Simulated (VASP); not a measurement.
**Te3WCl2: single point with PBE**

Te3WCl2:

```xyz
6
Lattice="5.1001 0.0000 0.0000 0.0000 5.1001 0.0000 0.0000 0.0000 7.6406" Properties=species:S:1:pos:R:3 pbc="T T T"
Te    2.5501    0.0000    3.8203
Te    0.0000    2.5501    3.8203
Te    2.5501    2.5501    3.8203
W     0.0000    0.0000    3.8203
Cl    0.0000    0.0000    5.6177
Cl    0.0000    0.0000    2.0229
```

The cell was generated, and may not be a known phase.

- Program: VASP 6.6.1
- Task: single point
- Functional: PBE
- Potentials or basis: VASP PAW PBE potentials, release 64 (Te, W_sv, Cl)
- Cutoff: 520 eV
- k mesh: 4 × 4 × 2
- Occupations: gaussian, width 0.1 eV
- Spin: collinear spin, zero start
- Starting moments: [0.0, 0.0, 0.0, 0.0, 0.0, 0.0] μB

```
Pressure                                              : 49.7 GPa
Largest force                                         : 25.596 eV/Å
Band gap on the k mesh                                : zero (filled and empty bands overlap)
Net moment                                            : 0.00 μB per cell
Valence electrons inside the program's atomic spheres : Te 3.74, 3.71 (each value once); W 13.50; Cl 5.37
```

Forces on the atoms (eV/Å):
```
Te    0.000   0.000   0.000
Te    0.000   0.000   0.000
Te    0.000   0.000   0.000
W     0.000   0.000   0.000
Cl    0.000   0.000  25.596
Cl    0.000   0.000 -25.596
```

Stress tensor (GPa, compression positive):
```
37.41  0.00  0.00
 0.00 37.41  0.00
 0.00  0.00 74.20
```

Levels at points of the mesh, in eV from the Fermi level:
Spin up:
| k point | band 19 | band 20 | band 21 | band 22 | band 23 | band 24 | band 25 | band 26 | band 27 | band 28 |
| --- | --- | --- | --- | --- | --- | --- | --- | --- | --- | --- |
| (0.00, 0.00, 0.00) | -2.91 | -2.27 | -1.77 | -1.77 | 0.05 | 0.50 | 0.50 | 0.72 | 1.15 | 2.28 |
| (0.50, 0.00, 0.00) | -2.72 | -2.65 | -1.55 | -1.15 | -0.35 | -0.09 | 0.51 | 0.67 | 1.78 | 3.08 |
| (0.50, 0.50, 0.00) | -2.87 | -1.77 | -1.65 | -1.65 | -0.42 | -0.42 | 0.40 | 0.40 | 3.57 | 4.07 |
| (0.00, 0.00, 0.50) | -2.91 | -2.28 | -1.75 | -1.75 | 0.05 | 0.36 | 0.36 | 0.69 | 1.43 | 3.27 |
| (0.50, 0.00, 0.50) | -2.82 | -2.63 | -1.53 | -1.15 | -0.34 | -0.23 | 0.37 | 0.52 | 1.81 | 3.55 |
| (0.50, 0.50, 0.50) | -2.87 | -1.77 | -1.66 | -1.66 | -0.41 | -0.41 | 0.17 | 0.17 | 3.83 | 4.59 |
Spin down:
```csv
k point,band 19,band 20,band 21,band 22,band 23,band 24,band 25,band 26,band 27,band 28
"(0.00, 0.00, 0.00)",-2.91,-2.27,-1.77,-1.77,0.05,0.50,0.50,0.72,1.15,2.28
"(0.50, 0.00, 0.00)",-2.72,-2.65,-1.55,-1.15,-0.35,-0.09,0.51,0.67,1.78,3.08
"(0.50, 0.50, 0.00)",-2.87,-1.77,-1.65,-1.65,-0.42,-0.42,0.40,0.40,3.57,4.07
"(0.00, 0.00, 0.50)",-2.91,-2.28,-1.75,-1.75,0.05,0.36,0.36,0.69,1.43,3.27
"(0.50, 0.00, 0.50)",-2.82,-2.63,-1.53,-1.15,-0.34,-0.23,0.37,0.52,1.81,3.55
"(0.50, 0.50, 0.50)",-2.87,-1.77,-1.66,-1.66,-0.41,-0.41,0.17,0.17,3.83,4.59
```

It took 100 s on 1 thread of Intel(R) Xeon(R) 6975P-C (Granite Rapids), on a shared host, peak memory 0.44 GiB.

Caveat: the k points lie up to 0.41 Å⁻¹ apart; spin-orbit coupling is left out, which moves the levels of the heavy elements; this functional lacks dispersion, which binds layers or chains, so the pressure and a relaxed spacing across them are unreliable; forces of over 1 eV/Å act on the atoms, so gaps and moduli don't describe the material at rest.
